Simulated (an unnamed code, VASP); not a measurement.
## One calculation of HgTe, two programs

```xyz
6
Lattice="4.6554 0.0000 0.0000 -2.3277 4.0317 0.0000 0.0000 0.0000 10.4232" Properties=species:S:1:pos:R:3 pbc="T T T"
Hg    0.7359    1.2746    0.0000
Hg   -1.5918    2.7571    6.9488
Hg    3.1837    0.0000    3.4744
Te    1.2053    1.9577    5.2116
Te   -1.1974    2.0740    1.7372
Te    2.3949    0.0000    8.6860
```

Alike in both runs: task single point; functional r2SCAN; k mesh 6 × 6 × 4; occupations gaussian, width 0.05 eV; no spin polarisation.

```csv
,VASP,unnamed code
version,VASP 6.6.1,unnamed code
potentials or method,"VASP PAW PBE potentials, release 64 (Hg, Te), cutoff 520 eV","scalar-relativistic, plane waves, PAW"
valence electrons in the cell,54,108
```

```csv
,VASP,unnamed code,unnamed code less VASP
gap on the k mesh at the Fermi level (eV),0.86,0.88,+0.023
least direct gap on the mesh (eV),1.03,1.05,+0.020
pressure (GPa),0.2,0.1,-0.13
"traceless stress, the component that is largest in VASP (GPa)",0.19,0.20,+0.006
rms of the force components (eV/Å),0.120,0.116,-0.0043
```

VASP's potentials were made for PBE, not for r2SCAN. Atom by atom the forces differ by 0.014 eV/Å (rms over components). VASP's potentials hold 54 valence electrons a cell and the unnamed code's 108, so a difference there can come from the potentials and not from the codes.

Spin-orbit coupling is off throughout.

Cost of the runs:

- unnamed code: 49 s of wall time on 2 threads of a virtual AMD Turin (Zen 5), started by `dft run input.yaml --threads 2 --pin off --max-ram 5120MiB --backend cpu --events-out ev --progress --plain --runs-dir out`.

Each run was timed once on a shared host, so it is rough. A time includes anything else that the run computed. The unnamed code was a development build. These times show the scale of the cost.
